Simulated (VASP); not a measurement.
Write the native input for VASP 6.6.1 that does the following.

```yaml
Task: single point
Functional: PBE
Potentials_or_basis: VASP PAW PBE potentials, release 64 (Bi_d, Te)
Cutoff: 520 eV
k_mesh: 6 × 6 × 6
Occupations: gaussian, width 0.1 eV
Spin: no spin polarisation
Dipole_correction: no
Further_INCAR_settings: ALGO = Fast; EDIFF = 1e-06; NBANDS = 41
```

The structure of Bi4Te lies in POSCAR:

```
Bi4Te
1.0
    5.9059763379      0.0000000000      0.0000000000
    0.0000000000      5.9059763379      0.0000000000
    0.0000000000      0.0000000000      5.9059763379
Bi Te
4 1
Direct
    0.3106271060      0.3106271060      0.3106271060
    0.6893728940      0.6893728940      0.3106271060
    0.3106271060      0.6893728940      0.6893728940
    0.6893728940      0.3106271060      0.6893728940
    0.0000000000      0.0000000000      0.0000000000
```

The cell was generated, and may not be a known phase.

One way to write it, as run:

INCAR

```
SYSTEM = Bi4Te
PREC = Accurate
ENCUT = 520
EDIFF = 1E-6
ISMEAR = 0
SIGMA = 0.1
LREAL = .False.
LASPH = .True.
NELM = 80
ALGO = Fast
ISIF = 2
LWAVE = .False.
LCHARG = .False.
GGA = PE
NBANDS = 41
```

KPOINTS

```
Automatic mesh
0
Gamma
  6 6 6
  0 0 0
```

Potentials or basis: VASP PAW PBE potentials, release 64 (Bi_d, Te).

Run with:

```console
$ cat potpaw_PBE.64/Bi_d/POTCAR potpaw_PBE.64/Te/POTCAR > POTCAR
$ mpirun -np 1 vasp_std > vasp.out
```

Results of the run:

The pressure is 0.0 GPa. The largest force is 0.006 eV/Å and the band gap on the k mesh is zero (bands 33 and 34 overlap by 1.01 eV).

Caveat: spin-orbit coupling is left out, which moves the levels of the heavy elements.

Wall time 2.4 min on 1 thread of Intel(R) Xeon(R) Platinum 8488C (Sapphire Rapids), on a shared host, peak memory 0.4 GiB.
